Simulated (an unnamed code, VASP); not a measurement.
## InSe in VASP and in the unnamed code

```
Se In
1.0
     4.00585    0.00000    0.00000
    -2.00293    3.46917    0.00000
     0.00000    0.00000   37.33648
Se In
6 6
Direct
  0.66667 0.33333 0.20088
  0.66667 0.33333 0.34375
  0.33333 0.66667 0.42856
  0.33333 0.66667 0.57144
  0.66667 0.33333 0.65625
  0.66667 0.33333 0.79912
  0.33333 0.66667 0.23513
  0.33333 0.66667 0.30950
  0.66667 0.33333 0.46282
  0.66667 0.33333 0.53718
  0.33333 0.66667 0.69050
  0.33333 0.66667 0.76487
```

Alike in both runs: task relaxation of the atoms; functional PBEsol; k mesh 9 × 9 × 1; occupations gaussian, width 0.05 eV; no spin polarisation.

|  | VASP | unnamed code |
| --- | --- | --- |
| version | VASP 6.6.1 | unnamed code |
| potentials or method | VASP PAW PBE potentials, release 64 (Se, In_d) | scalar-relativistic, plane waves, PAW |
| plane-wave cutoff (eV) | 520 | 420 |
| valence electrons in the cell | 114 | 174 |

```csv
,VASP,unnamed code,unnamed code less VASP
"gap on the k mesh at the Fermi level, each at its own relaxed structure (eV)",0.87,0.88,+0.007
```

VASP's potentials were made for PBE, not for PBEsol. VASP's potentials hold 114 valence electrons a cell and the unnamed code's 174, so a difference there can come from the potentials and not from the codes. The unnamed code's warnings: xc potential rough in thin density.

Time and hardware:

- unnamed code: 5.2 min of wall time on 1 thread of an AMD EPYC 7R43 (Zen 3), started by `dft run input.yaml --threads 1 --pin off --max-ram 2560MiB --backend cpu --events-out ev --progress --plain --runs-dir out`.

Each run was timed once on a shared host, so it is rough. The unnamed code's time covers its whole relaxation, of 2 steps. The unnamed code was a development build. These times show the scale of the cost.
